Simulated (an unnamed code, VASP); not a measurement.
**NiO2 in VASP and in the unnamed code**

File INCAR:

```
SYSTEM = NiO2
ALGO     = Normal         ! electronic algorithm
EDIFF    = 1E-7           ! SCF threshold, eV
ENCUT    = 520            ! plane-wave cutoff, eV
GGA      = PS             ! functional
ISIF     = 2              ! what is computed and relaxed
ISMEAR   = -1             ! smearing method
ISPIN    = 2              ! spin polarisation
LASPH    = .TRUE.         ! aspherical terms in the spheres
LCHARG   = .TRUE.         ! write CHGCAR
LELF     = .TRUE.         ! ELF
LMAXMIX  = 4              ! l up to which the mixer works
LORBIT   = 11             ! projections on sites
LREAL    = .FALSE.        ! projectors in reciprocal space
LVHAR    = .TRUE.       
LWAVE    = .FALSE.        ! write WAVECAR
MAGMOM   = 1 0 0          ! initial moments
NBANDS   = 22             ! bands
NELM     = 150            ! most SCF steps
PREC     = Accurate       ! precision mode
SIGMA    = 0.05           ! smearing width, eV
```

File KPOINTS:

```
k-points
0
G
  11 11 6
  0 0 0
```

POSCAR

```
NiO2
1.0
    2.7987818650      0.0000000000      0.0000000000
   -1.3993909325      2.4238161948      0.0000000000
    0.0000000000      0.0000000000      4.6182730000
Ni O
1 2
Direct
    0.0000000000      0.0000000000      0.5000000000
    0.3333333333      0.6666666667      0.2939610000
    0.6666666667      0.3333333333      0.7060390000
```

The input input.yaml:

```yaml
crystal:
  lattice:
    - [2.798781865, 0.0, 0.0]
    - [-1.3993909325, 2.4238161948, 0.0]
    - [0.0, 0.0, 4.618273]
  atoms:
    - { symbol: Ni, position: [0.0, 0.0, 0.5], spin: 1.0 }
    - { symbol: O, position: [0.3333333333, 0.6666666667, 0.293961] }
    - { symbol: O, position: [0.6666666667, 0.3333333333, 0.706039] }
hamiltonian:
  xc: pbesol
  pseudopotentials: { kind: paw }
magnetization:
  spin_polarized: true
kpoints:
  mp_grid: { grid: [11, 11, 6] }
  band_path:
    path:
      - [[0.0, 0.0, 0.0], [0.5, 0.0, 0.0], [0.3333333333, 0.3333333333, 0.0], [0.0, 0.0, 0.0], [0.0, 0.0, 0.5], [0.5, 0.0, 0.5], [0.3333333333, 0.3333333333, 0.5], [0.0, 0.0, 0.5]]
      - [[0.5, 0.0, 0.5], [0.5, 0.0, 0.0]]
      - [[0.3333333333, 0.3333333333, 0.0], [0.3333333333, 0.3333333333, 0.5]]
    npoints: 14
scf:
  occupations: { method: fermi_dirac, width: 0.05 }
  n_extra_bands: 7
output:
  forces: true
  stress: true
  eigenvalues: true
  fatbands: true
  write_density: true
  write_potential: true
  elf: true
  volumetric_format: npy
```

Alike in both runs: functional PBEsol; k mesh 11 × 11 × 6; occupations fermi-dirac, width 0.05 eV; collinear spin.

|  | VASP | unnamed code |
| --- | --- | --- |
| version | VASP 6.6.1 | unnamed code |
| potentials or method | VASP PAW PBE potentials, release 64 (Ni, O) | unnamed-code PAW |
| plane-wave cutoff (eV) | 520 | 420 |
| valence electrons in the cell | 22 | 30 |
| task | single point | band structure |

VASP gave:

| Quantity | Value |
| --- | --- |
| gap on the k mesh at the Fermi level (eV) | 0.86 |
| least direct gap on the mesh (eV) | 1.12 |
| pressure (GPa) | -3.9 |
| traceless stress, the component that is largest in VASP (GPa) | 0.14 |
| rms of the force components (eV/Å) | 0.192 |
| net moment per atom (μB) | 0.00 |

Question: Which values does the unnamed code return?

Answer: gap on the k mesh at the Fermi level (eV): 0.89; least direct gap on the mesh (eV): 1.15; pressure (GPa): -4.6; traceless stress, the component that is largest in VASP (GPa): 0.43; rms of the force components (eV/Å): 0.224; net moment per atom (μB): 0.00.

VASP's potentials were made for PBE, not for PBEsol. Atom by atom the forces differ by 0.031 eV/Å (rms over components). The functional is the same, so the differences come from potentials, cutoffs and numerics. VASP's potentials hold 22 valence electrons a cell and the unnamed code's 30, so a difference there can come from the potentials and not from the codes.

Cost of the runs:

- unnamed code: 14 s of wall time on 1 thread of an Intel Xeon at 2.3 GHz, started by `dft run input.yaml --threads 1 --pin off --max-ram 3584MiB --backend cpu --events-out ev --progress --plain --runs-dir out`.

Each time is that of a single run on a host shared with other jobs, which can slow it. A time includes anything else that the run computed. The unnamed code was a development build.
